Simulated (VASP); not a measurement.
Write the native input for VASP 6.6.1 that does the following.

- Task: single point
- Functional: HSE06
- Potentials or basis: VASP PAW PBE potentials, release 64 (Ga_d, N)
- Cutoff: 520 eV
- k mesh: 6 × 6 × 1
- Occupations: gaussian, width 0.01 eV
- Spin: no spin polarisation
- Dipole correction: yes
- Grid for exact exchange (PRECFOCK): Normal
- Further INCAR settings: ALGO = Normal; EDIFF = 1e-06; NBANDS = 16
- Share of exact exchange: 0.25
- Screening parameter: 0.2079 1/Å

System: GaN, a slab with vacuum.

```
Ga N
1.0
     3.27606    0.00000    0.00000
    -1.63803    2.75451    0.00000
     0.00000    0.00000   24.60000
Ga N
1 1
Direct
  0.33140 0.66279 0.33333
  0.66860 0.33721 0.33333
```

This cell differs from its parent crystal: uniaxial x strain +3.0%.

These files were run (other wordings do the same):

POSCAR

```
GaN
1.0
    3.2760570394      0.0000000000      0.0000000000
   -1.6380285197      2.7545132237      0.0000000000
    0.0000000000      0.0000000000     24.6000000000
Ga N
1 1
Direct
    0.3313968915      0.6627937830      0.3333333333
    0.6686031085      0.3372062170      0.3333333333
```

INCAR.step1

```
SYSTEM = GaN
PREC = Accurate
ENCUT = 520
EDIFF = 1E-5
ISMEAR = 0
SIGMA = 0.01
LREAL = .FALSE.
LASPH = .TRUE.
NELM = 120
ALGO = Normal
ISIF = 2
LWAVE = .TRUE.
LCHARG = .FALSE.
LDIPOL = .TRUE.
IDIPOL = 3
DIPOL = 0.5 0.5 0.333
GGA = PE
NBANDS = 16
GGA_COMPAT = .FALSE.
NELMDL = -8
```

INCAR.step2

```
SYSTEM = GaN
PREC = Accurate
ENCUT = 520
EDIFF = 1E-6
ISMEAR = 0
SIGMA = 0.01
LREAL = .FALSE.
LASPH = .TRUE.
NELM = 120
ALGO = Normal
ISIF = 2
LWAVE = .FALSE.
LCHARG = .FALSE.
LDIPOL = .TRUE.
IDIPOL = 3
DIPOL = 0.5 0.5 0.333
GGA = PE
LHFCALC = .TRUE.
HFSCREEN = 0.2079
PRECFOCK = Normal
ISTART = 1
NBANDS = 16
GGA_COMPAT = .FALSE.
```

KPOINTS

```
Automatic mesh
0
G
  6 6 1
  0 0 0
```

Potentials or basis: VASP PAW PBE potentials, release 64 (Ga_d, N).

The run is started by

```sh
$ cat potpaw_PBE.64/Ga_d/POTCAR potpaw_PBE.64/N/POTCAR > POTCAR
$ cp INCAR.step1 INCAR
$ mpirun -np 1 vasp_std > vasp.out
$ cp INCAR.step2 INCAR
$ mpirun -np 1 vasp_std > vasp.out
```

Results of the run:

```yaml
Largest_force: 0.008 eV/Å
Band_gap_on_the_k_mesh: 3.31 eV (least direct gap 3.48 eV)
```

Caveat: the cell differs from its parent crystal (uniaxial x strain +3.0%); the PAW data sets were made with another functional, which shifts forces and pressure a little.

It took 28 min on 1 thread of Intel(R) Xeon(R) Platinum 8488C (Sapphire Rapids), on a shared host, peak memory 0.48 GiB.
